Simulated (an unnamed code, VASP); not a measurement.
## Sb: VASP beside the unnamed code

The input INCAR:

```
SYSTEM = Sb
PREC = Accurate
ENCUT = 400
EDIFF = 1E-8
ISMEAR = -1
SIGMA = 0.05
LREAL = .FALSE.
LASPH = .TRUE.
NELM = 120
ALGO = Normal
ISIF = 2
LWAVE = .FALSE.
LCHARG = .FALSE.
GGA = PS
LEFG = .TRUE.
NBANDS = 8
GGA_COMPAT = .FALSE.
```

KPOINTS

```
Automatic mesh
0
G
  19 19 19
  0 0 0
```

File POSCAR:

```
Sb
1.0
   -1.4850750000      1.5098750000      2.4800000000
    1.5098750000     -1.4850750000      2.4800000000
    1.5001250000      1.5001250000     -2.4649500000
Sb
1
Direct
    0.0000000000      0.0000000000      0.0000000000
```

Input for the unnamed code:

```yaml
crystal:
  lattice:
    - [-1.485075, 1.509875, 2.48]
    - [1.509875, -1.485075, 2.48]
    - [1.500125, 1.500125, -2.46495]
  atoms:
    - { symbol: Sb, position: [0.0, 0.0, 0.0] }
kpoints:
  mp_grid: { grid: [19, 19, 19] }
scf:
  occupations: { method: fermi_dirac, width: 0.05 }
hamiltonian:
  xc: pbesol
  pseudopotentials: { kind: paw }
output:
  forces: true
  stress: true
  eigenvalues: true
  efg: { contact_densities: true }
  write_density: true
  write_potential: true
  elf: true
  volumetric_format: npy
```

Change from the starting cell: equal xy, yz and zx shear strains of +1 %, PAW files.

Alike in both runs: task electric field gradients; functional PBEsol; k mesh 19 × 19 × 19; occupations fermi-dirac, width 0.05 eV; no spin polarisation.

```csv
,VASP,unnamed code
version,VASP 6.6.1,unnamed code
potentials or method,"VASP PAW PBE potentials, release 64 (Sb)","PAW with the unnamed code's default frozen-core files, scalar-relativistic"
plane-wave cutoff (eV),400,420
valence electrons in the cell,5,15
```

|  | VASP | unnamed code | unnamed code less VASP |
| --- | --- | --- | --- |
| pressure (GPa) | 15.4 | 15.1 | -0.21 |
| traceless stress, the component that is largest in VASP (GPa) | -1.31 | -1.19 | +0.119 |
| size of Vzz on the site where it differs most (V/Å²) | 36.9 | 36.2 | -0.67 |

VASP's potentials were made for PBE, not for PBEsol. The functional is the same, so the differences come from potentials, cutoffs and numerics. VASP's potentials hold 5 valence electrons a cell and the unnamed code's 15, so a difference there can come from the potentials and not from the codes.

Neither program's run includes spin-orbit coupling.

Time and hardware:

|  | VASP | unnamed code |
| --- | --- | --- |
| wall time | not given | 38 s |
| run on | 1 core | 1 thread |
| processor | virtual AMD Turin | Arm Neoverse V2 |
| launch command | `mpirun -np 1 vasp_std > vasp.out` | `dft run input.yaml --threads 1 --pin off --max-ram 3072MiB --backend cpu --events-out ev --progress --plain --runs-dir out` |

Each run was timed once on a host shared with other jobs, which can slow it. A time includes anything else that the run computed. The unnamed code was a development build.
